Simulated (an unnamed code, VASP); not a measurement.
# Two plane-wave programs on Al

```xyz
33
Lattice="8.1000 0.0000 0.0000 0.0000 8.1000 0.0000 0.0000 0.0000 8.1000" Properties=species:S:1:pos:R:3 pbc="T T T"
Al    4.1062    0.1083   -0.0333
Al    5.9572    1.9441   -0.0329
Al    6.0744   -0.0045    2.0265
Al   -0.0067    0.2721    0.0014
Al    2.1544    1.9607   -0.0343
Al    4.1066    3.9331   -0.0304
Al    5.7591    6.1025    0.0045
Al    2.0664   -0.0239    2.0021
Al    4.0561    2.0225    2.0400
Al    6.1074    4.0129    1.9927
Al    4.0654    0.0164    4.0331
Al    6.0590    2.0196    4.0397
Al    6.0952   -0.0213    6.0315
Al   -0.0342    3.3885    0.0245
Al    2.6183    6.1171    0.0050
Al    0.0342    1.9435    2.1396
Al    2.0010    4.0682    1.9355
Al    4.1106    6.0356    2.1223
Al    0.0341    0.1039    4.0004
Al    2.0814    2.0331    4.0401
Al    4.0529    4.0003    4.0424
Al    5.9791    6.0362    3.9967
Al    2.0402   -0.0477    6.0605
Al    4.0563    2.0321    6.0158
Al    6.1530    4.0576    6.0889
Al   -0.0115    6.1042    2.3564
Al    0.0293    3.9330    3.9959
Al    2.1544    6.0452    3.9928
Al    0.0341    1.9597    5.9417
Al    1.9622    4.1112    6.1387
Al    4.1110    6.0442    5.9418
Al   -0.0092    6.1113    5.5040
Al    0.1802    5.8203    7.9455
```

Alike in both runs: functional LDA; k mesh 2 × 2 × 2; occupations fermi-dirac, width 0.15 eV; no spin polarisation.

The unnamed code relaxed the structure, and its values are those at the end. VASP's run is a single point on that final structure, the one shown.

|  | VASP | unnamed code |
| --- | --- | --- |
| version | VASP 6.6.1 | unnamed code |
| potentials or method | VASP PAW LDA potentials, release 64 (Al) | scalar-relativistic, plane waves, PAW |
| plane-wave cutoff (eV) | 520 | 420 |
| valence electrons in the cell | 99 | 99 |

```csv
,VASP,unnamed code,unnamed code less VASP
rms of the force components (eV/Å),0.016,0.016,-0.0003
```

The unnamed code warns that its potentials were made for another functional, while VASP's fit it. LDA's correlation is that of Perdew and Zunger in VASP and of Perdew and Wang (1992) in the unnamed code.

The k mesh is coarse, so the values compare programs but aren't converged.

Run times:

- unnamed code: 130 s of wall time on 2 threads of an Arm Neoverse V1, started by `dft run input.yaml --threads 2 --pin off --max-ram 5120MiB --backend cpu --events-out ev --progress --plain --runs-dir out`.

Each run was timed once on a host shared with other jobs, which can slow it. The unnamed code's time covers its whole relaxation, of 17 steps. The unnamed code was a development build. These times show the scale of the cost.
